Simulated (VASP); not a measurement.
Cd2Si, 3 atoms in the cell. Symmetry: I4/mmm, No. 139, tetragonal system. Conventional cell: a = 3.826 Å, b = 3.826 Å, c = 8.688 Å, α = 90.00°, β = 90.00°, γ = 90.00°. Cd (site symmetry 4mm) has 9 Cd at 2.85 to 3.83 Å and 5 Si at 2.92 to 3.06 Å within 3.9 Å. Si (site symmetry 4/mmm) has 10 Cd at 2.92 to 3.06 Å and 4 Si at 3.83 Å within 3.9 Å. 

| Property | Result |
| --- | --- |
| Program | VASP 6.6.1 |
| Task | single point |
| Functional | PBE |
| Potentials or basis | VASP PAW PBE potentials, release 64 (Cd, Si) |
| Cutoff | 520 eV |
| k mesh | 18 × 18 × 18 |
| Occupations | gaussian, width 0.1 eV |
| Spin | no spin polarisation |
| Dipole correction | no |
| Further INCAR settings | ALGO = Fast; EDIFF = 1e-07; NBANDS = 21 |

Potentials or basis: VASP PAW PBE potentials, release 64 (Cd, Si).

Command:

```sh
$ cat potpaw_PBE.64/Cd/POTCAR potpaw_PBE.64/Si/POTCAR > POTCAR
$ mpirun -np 1 vasp_std > vasp.out
```

Hardware: 1 thread of Intel(R) Xeon(R) 6975P-C (Granite Rapids), on a shared host.

Q: How long does it take, and how much memory?

A: Wall time 6.5 min on 1 thread of Intel(R) Xeon(R) 6975P-C (Granite Rapids), with other jobs on the host, peak memory 0.67 GiB. Counts: scf iterations 14, k points 480.
